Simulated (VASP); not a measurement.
# Mg3Sb2 (P-3m1) in VASP: a series of runs

Mg3Sb2 is run at these levels: r2SCAN; tasks: relaxation of shape and atoms at fixed volume.

Program: VASP 6.6.1. These are calculated values, not measurements. Logs are shortened: lines on timing, memory, paths and dates and some standing lists are left out, and cuts for length are marked.

## Step 1: The cell of the first run

Symmetry: P-3m1, No. 164, trigonal system. Conventional cell: a = 4.614 Å, b = 4.614 Å, c = 7.312 Å, α = 90.00°, β = 90.00°, γ = 120.00°. Within 3.8 Å of Mg (site symmetry 3m) lie 4 Sb at 2.85 to 2.96 Å and 6 Mg at 3.30 to 3.78 Å. Mg (site symmetry -3m) has 6 Sb at 3.15 Å and 6 Mg at 3.78 Å within 4.1 Å. Sb (site symmetry 3m) has 7 Mg at 2.85 to 3.15 Å within 3.8 Å.

## Step 2: Relaxation of shape and atoms at fixed volume, r2SCAN (26.97 Å³/atom)

The input, POSCAR:

```
Mg3Sb2
1.0
    4.6144003306      0.0000000000      0.0000000000
   -2.3072001653      3.9961879095      0.0000000000
    0.0000000000      0.0000000000      7.3121077141
Mg Sb
3 2
Direct
    0.3333333333      0.6666666667      0.6336636217
    0.6666666667      0.3333333333      0.3663363783
    0.0000000000      0.0000000000      0.0000000000
    0.3333333333      0.6666666667      0.2287383463
    0.6666666667      0.3333333333      0.7712616537
```

The input, INCAR.step1:

```
SYSTEM = Mg3Sb2
  PREC = Accurate
  ENCUT = 660
  ISMEAR = 0
  SIGMA = 0.02
  LREAL = .FALSE.
  LASPH = .TRUE.
  NELM = 120
  GGA = PE
  ALGO = Normal
  EDIFF = 1E-5
  LWAVE = .TRUE.
  LCHARG = .FALSE.
  GGA_COMPAT = .FALSE.
  IBRION = 2
  ISIF = 3
  EDIFFG = -0.005
  NELMIN = 4
  NSW = 100
```

The input, INCAR.step2:

```
SYSTEM = Mg3Sb2
  PREC = Accurate
  ENCUT = 660
  EDIFF = 1E-7
  ISMEAR = 0
  SIGMA = 0.02
  LREAL = .FALSE.
  LASPH = .TRUE.
  NELM = 120
  ALGO = Normal
  ISIF = 4
  LWAVE = .FALSE.
  LCHARG = .FALSE.
  METAGGA = R2SCAN
  LMIXTAU = .TRUE.
  IBRION = 2
  NSW = 50
  EDIFFG = -0.01
  ISTART = 1
  GGA_COMPAT = .FALSE.
  NELMIN = 4
```

The input, KPOINTS:

```
regular mesh
0
G
  6 6 4
  0 0 0
```

Potentials or basis: VASP PAW PBE potentials, release 64 (Mg, Sb).

Launch:

```
> cat potpaw_PBE.64/Mg/POTCAR potpaw_PBE.64/Sb/POTCAR > POTCAR
> cp INCAR.step1 INCAR
> mpirun -np 1 vasp_std > vasp.out
> cp INCAR.step2 INCAR
> mpirun -np 1 vasp_std > vasp.out
```

OUTCAR:

```text
SYSTEM = Mg3Sb2
   PREC = Accurate
   ENCUT = 660
   EDIFF = 1E-7
   ISMEAR = 0
   LREAL = .FALSE.
   LASPH = .TRUE.
   NELM = 120
   ISIF = 4
   METAGGA = R2SCAN
   IBRION = 2
   NSW = 50
   EDIFFG = -0.01
   ISTART = 1
   NELMIN = 4

 ion  position               nearest neighbor table
   1  0.333  0.667  0.634-   5 2.85   5 2.85   5 2.85   4 2.96   2 3.30   2 3.30   2 3.30
   2  0.667  0.333  0.366-   4 2.85   4 2.85   4 2.85   5 2.96   1 3.30   1 3.30   1 3.30
   3  0.000  0.000  0.000-   4 3.15   5 3.15   4 3.15   5 3.15   5 3.15   4 3.15
   4  0.333  0.667  0.229-   2 2.85   2 2.85   2 2.85   1 2.96   3 3.15   3 3.15   3 3.15
   5  0.667  0.333  0.771-   1 2.85   1 2.85   1 2.85   2 2.96   3 3.15   3 3.15   3 3.15

  LATTYP: Found a hexagonal cell.
 ALAT       =     4.6144003306
 C/A-ratio  =     1.5846279452

  Lattice vectors:

 A1 = (   4.6144003306,   0.0000000000,   0.0000000000)
 A2 = (  -2.3072001653,   3.9961879095,   0.0000000000)
 A3 = (   0.0000000000,   0.0000000000,   7.3121077141)

Analysis of symmetry for initial positions (statically):
=====================================================================
 Subroutine PRICEL returns:
 Original cell was already a primitive cell.

 Routine SETGRP: Setting up the symmetry group for a
 hexagonal supercell.

 Subroutine GETGRP returns: Found 12 space group operations
 (whereof 12 operations were pure point group operations)
 out of a pool of 24 trial point group operations.

The static configuration has the point symmetry D_3d.

Analysis of symmetry for dynamics (positions and initial velocities):
=====================================================================
 Subroutine PRICEL returns:
 Original cell was already a primitive cell.

 Routine SETGRP: Setting up the symmetry group for a
 hexagonal supercell.

 Subroutine GETGRP returns: Found 12 space group operations
 (whereof 12 operations were pure point group operations)
 out of a pool of 24 trial point group operations.

The dynamic configuration has the point symmetry D_3d.

 Subroutine INISYM returns: Found 12 space group operations
 (whereof 12 operations are pure point group operations),
 and found     1 'primitive' translations

----------------------------------------------------------------------------------------

                                     Primitive cell

  volume of cell :     134.8353

  direct lattice vectors                    reciprocal lattice vectors
     4.614400331  0.000000000  0.000000000     0.216712883  0.125119241  0.000000000
    -2.307200165  3.996187910  0.000000000     0.000000000  0.250238483  0.000000000
     0.000000000  0.000000000  7.312107714     0.000000000  0.000000000  0.136759473

  length of vectors
     4.614400331  4.614400331  7.312107714     0.250238483  0.250238483  0.136759473

  position of ions in fractional coordinates (direct lattice)
     0.333333333  0.666666667  0.633663622
     0.666666667  0.333333333  0.366336378
     0.000000000  0.000000000  0.000000000
     0.333333333  0.666666667  0.228738346
     0.666666667  0.333333333  0.771261654

  ion indices of the primitive-cell ions
   primitive index   ion index
                 1           1
                 2           2
                 3           3
                 4           4
                 5           5

----------------------------------------------------------------------------------------

 KPOINTS: regular mesh

Automatic generation of k-mesh.
 Grid dimensions read from file:
 generate k-points for:    6    6    4

 Generating k-lattice:

  Cartesian coordinates                     Fractional coordinates (reciprocal lattice)
     0.036118814  0.020853207  0.000000000     0.166666667  0.000000000  0.000000000
     0.000000000  0.041706414  0.000000000     0.000000000  0.166666667  0.000000000
     0.000000000  0.000000000  0.034189868     0.000000000  0.000000000  0.250000000

  Length of vectors
     0.041706414  0.041706414  0.034189868

  Shift w.r.t. Gamma in fractional coordinates (k-lattice)
     0.000000000  0.000000000  0.000000000

 Subroutine IBZKPT returns following result:
 ===========================================

 Found     24 irreducible k-points:

 Following reciprocal coordinates:
            Coordinates               Weight
  0.000000  0.000000  0.000000      1.000000
  0.166667 -0.000000  0.000000      6.000000
  0.333333  0.000000  0.000000      6.000000
  0.500000 -0.000000  0.000000      3.000000
  0.166667  0.166667  0.000000      6.000000
  0.333333  0.166667  0.000000     12.000000
[... 16 lines left out ...]
  0.333333  0.166667  0.500000     12.000000
  0.333333  0.333333  0.500000      2.000000
   k-points           NKPTS =     24   k-points in BZ     NKDIM =     24   number of bands    NBANDS=     12
   number of dos      NEDOS =    301   number of ions     NIONS =      5
   total plane-waves  NPLWV = 102400
   dimension x,y,z NGX =    40 NGY =   40 NGZ =   64
   dimension x,y,z NGXF=    80 NGYF=   80 NGZF=  128
   ions per type =               3   2
   NGX,Y,Z   is equivalent  to a cutoff of  14.41, 14.41, 14.55 a.u.
   NGXF,Y,Z  is equivalent  to a cutoff of  28.82, 28.82, 29.10 a.u.
 SYSTEM =  Mg3Sb2
   PREC   = accura    normal or accurate (medium, high low for compatibility)
   ISTART =      1    job   : 0-new  1-cont  2-samecut
   ICHARG =      0    charge: 1-file 2-atom 10-const
   ISPIN  =      1    spin polarized calculation?
   LNONCOLLINEAR =      F non collinear calculations
   LSORBIT =      F    spin-orbit coupling
   LASPH  =      T    aspherical Exc in radial PAW
   ENCUT  =  660.0 eV  48.51 Ry    6.96 a.u.   9.67  9.67 15.32*2*pi/ulx,y,z
   NELM   =    120;   NELMIN=  4; NELMDL=  0     # of ELM steps
   EDIFF  = 0.1E-06   stopping-criterion for ELM
   LREAL  =      F    real-space projection
   EDIFFG = -.1E-01   stopping-criterion for IOM
   NSW    =     50    number of steps for IOM
   IBRION =      2    ionic relax: 0-MD 1-quasi-New 2-CG
   NFREE  =      1    steps in history (QN), initial steepest desc. (CG)
   ISIF   =      4    stress and relaxation
   ISYM   =      2    0-nonsym 1-usesym 2-fastsym
   POTIM  = 0.5000    time-step for ionic-motion
   TEBEG  =    0.0;   TEEND  =   0.0 temperature during run
   PSTRESS=    0.0 pullay stress
   NELECT =      16.0000    total number of electrons
   NUPDOWN=      -1.0000    fix difference up-down
   EMIN   =  10.00;   EMAX   =-10.00  energy-range for DOS
   EFERMI =   0.00;   METHOD = LEGACY
   ISMEAR =     0;   SIGMA  =   0.02  broadening in eV -4-tet -1-fermi 0-gaus
   EFERMI_NEDOS =   21; number of points for ismear=-14 and -15
   IALGO  =     38    algorithm
   IMIX   =      4    mixing-type and parameters
     AMIX     =   0.40;   BMIX     =  1.00
     AMIX_MAG =   1.60;   BMIX_MAG =  1.00
  volume/ion in A,a.u.               =      26.97       181.98
  Fermi-wavevector in a.u.,A,eV,Ry     =   0.804477  1.520241  8.805460  0.647183
  Thomas-Fermi vector in A             =   1.912541
   LORBIT       =      0    0 simple, 1 ext, 2 COOP (PROOUT), +10 PAW based schemes
   METAGGA = R2SCAN    functional components
   LHFCALC =     F    Hartree Fock is set to
   AEXX    =    0.0000 exact exchange contribution
   IVDW    =     0    specifies the selected vdW correction
   LEPSILON=     F    determine dielectric tensor
   LRPA    =     F    only Hartree local field effects (RPA)
 conjugate gradient relaxation of ions
 non-spin polarized calculation
 Gauss-broadening in eV      SIGMA  =   0.02
  energy-cutoff  :      660.00
  volume of cell :      134.84
 maximum number of plane-waves:      5250
 NGX is ok and might be reduce to    40

--------------------------------------- Ionic step        1  -------------------------------------------

 number of electron      16.0000000 magnetization

 Free energy of the ion-electron system (eV)
  ---------------------------------------------------
  ext. energy  EPLUGINS =         0.00000000
  ---------------------------------------------------
  free energy    TOTEN  =       -66.23601662 eV

  energy without entropy =      -66.23601662  energy(sigma->0) =      -66.23601662

------------------------ aborting loop because EDIFF is reached ----------------------------------------

  FORCE on cell =-STRESS in cart. coord.  units (eV):
  Direction    XX          YY          ZZ          XY          YZ          ZX
  --------------------------------------------------------------------------------------
  -------------------------------------------------------------------------------------
  Total       -1.1805757     -1.1805757     -1.0744084      0.0000000      0.0000000     -0.0000000
  in kB      -14.0281586    -14.0281586    -12.7666286      0.0000000      0.0000000     -0.0000000
  external PRESSURE =     -13.6076486 kB  Pullay stress =       0.0000000 kB

 VOLUME and BASIS-vectors are now :
 -----------------------------------------------------------------------------
  energy-cutoff  :      660.00
  volume of cell :      134.84
      direct lattice vectors                 reciprocal lattice vectors
     4.614400331  0.000000000  0.000000000     0.216712883  0.125119241  0.000000000
    -2.307200165  3.996187910  0.000000000     0.000000000  0.250238483  0.000000000
     0.000000000  0.000000000  7.312107714     0.000000000  0.000000000  0.136759473
[... 118 lines left out ...]
 POSITION                                       TOTAL-FORCE (eV/Angst)
 -----------------------------------------------------------------------------------
     -0.00000      2.65935      4.65007         0.000000      0.000000     -0.002869
      2.30306      1.32967      2.68833        -0.000000     -0.000000      0.002869
      4.60613      0.00000     -0.00000        -0.000000      0.000000      0.000000
     -0.00000      2.65935      1.69354         0.000000     -0.000000     -0.027953
      2.30306      1.32967      5.64486        -0.000000      0.000000      0.027953
 -----------------------------------------------------------------------------------
    total drift:                               -0.000000     -0.000000      0.000000

  FREE ENERGIE OF THE ION-ELECTRON SYSTEM (eV)
  ---------------------------------------------------
  free  energy   TOTEN  =       -66.2364207085 eV

  energy  without entropy=      -66.2364207085  energy(sigma->0) =      -66.23642071

--------------------------------------- Ionic step        5  -------------------------------------------

 number of electron      16.0000000 magnetization

 Free energy of the ion-electron system (eV)
  ---------------------------------------------------
  ext. energy  EPLUGINS =         0.00000000
  ---------------------------------------------------
  free energy    TOTEN  =       -66.23668307 eV

  energy without entropy =      -66.23668307  energy(sigma->0) =      -66.23668307

 E-fermi :   4.1887     XC(G=0):  -9.0627

 val. band max:        4.0887133975   @ k =   0.0000   0.0000   0.0000
 cond. band min:       4.6928171142   @ k =   0.3333   0.3333   0.0000
 fundamental gap:      0.6041037167
 Fermi energy:         4.1887380120

 k-point     1 :       0.0000    0.0000    0.0000
  band No.  band energies     occupation
      1      -6.4218      2.00000
      2      -5.1912      2.00000
      3      -0.7952      2.00000
      4       3.0031      2.00000
      5       3.0031      2.00000
      6       3.7107      2.00000
      7       3.7107      2.00000
      8       4.0887      2.00000
      9       5.7309      0.00000
     10       5.8418      0.00000
     11       7.5218      0.00000
     12       7.5218      0.00000

 k-point     2 :       0.1667   -0.0000    0.0000
  band No.  band energies     occupation
      1      -6.2299      2.00000
      2      -5.0807      2.00000
      3      -0.5524      2.00000
      4       1.6682      2.00000
      5       2.4823      2.00000
      6       2.5664      2.00000
      7       3.6415      2.00000
      8       3.8296      2.00000
      9       6.1847      0.00000
     10       6.7496      0.00000
     11       7.4364      0.00000
     12       7.8390      0.00000
[... 350 lines left out ...]
 POSITION                                       TOTAL-FORCE (eV/Angst)
 -----------------------------------------------------------------------------------
     -0.00000      2.66122      4.64354         0.000000      0.000000     -0.001659
      2.30468      1.33061      2.68455        -0.000000     -0.000000      0.001659
     -2.30468      3.99183      0.00000        -0.000000      0.000000      0.000000
     -0.00000      2.66122      1.68531        -0.000000      0.000000      0.005903
      2.30468      1.33061      5.64277         0.000000      0.000000     -0.005903
 -----------------------------------------------------------------------------------
    total drift:                                0.000000      0.000000      0.000000

  FREE ENERGIE OF THE ION-ELECTRON SYSTEM (eV)
  ---------------------------------------------------
  free  energy   TOTEN  =       -66.2366830679 eV

  energy  without entropy=      -66.2366830679  energy(sigma->0) =      -66.23668307

 reached required accuracy - stopping structural energy minimisation
```

Wall time 22 min (1 thread of Oxide Virtual Turin-like, shared host); peak memory 0.35 GiB.

Results:

| Quantity | Value |
| --- | --- |
| Free energy | -66.2367 eV |
| Energy gained by relaxing | 0.1 meV/atom |
| Ionic steps | 5 |
| Pressure after relaxing | -1.3 GPa |
| Largest force after relaxing | 0.006 eV/Å |
| Band gap on the k mesh | 0.60 eV (least direct gap 1.64 eV) |

Forces in eV/Å, atoms in the order of the input:
```
Mg   0.000  0.000 -0.002
Mg   0.000  0.000  0.002
Mg   0.000  0.000  0.000
Sb   0.000  0.000  0.006
Sb   0.000  0.000 -0.006
```

The path:
| step | energy change (eV) | largest force (eV/Å) | pressure (GPa) | volume (Å³) |
| --- | --- | --- | --- | --- |
| 1 | 0.0000 | 0.0588 | -1.36 | 134.84 |
| 2 | -0.0003 | 0.0424 | -1.34 | 134.84 |
| 3 | -0.0006 | 0.0191 | -1.31 | 134.84 |
| 4 | -0.0004 | 0.0280 | -1.26 | 134.84 |
| 5 | -0.0007 | 0.0059 | -1.30 | 134.84 |

Final structure:
```
CELL_PARAMETERS angstrom
4.60937 0.00000 0.00000
-2.30468 3.99183 0.00000
0.00000 0.00000 7.32808
ATOMIC_POSITIONS crystal
Mg 0.33333 0.66667 0.63366
Mg 0.66667 0.33333 0.36634
Mg 0.00000 0.00000 0.00000
Sb 0.33333 0.66667 0.22998
Sb 0.66667 0.33333 0.77002
```

Caveat: semilocal functionals underestimate gaps, and a narrow one can read as zero; the PAW data sets were made with another functional, which shifts forces and pressure a little; spin-orbit coupling is left out, which moves the levels of the heavy elements.

[end of part 1 of 2]
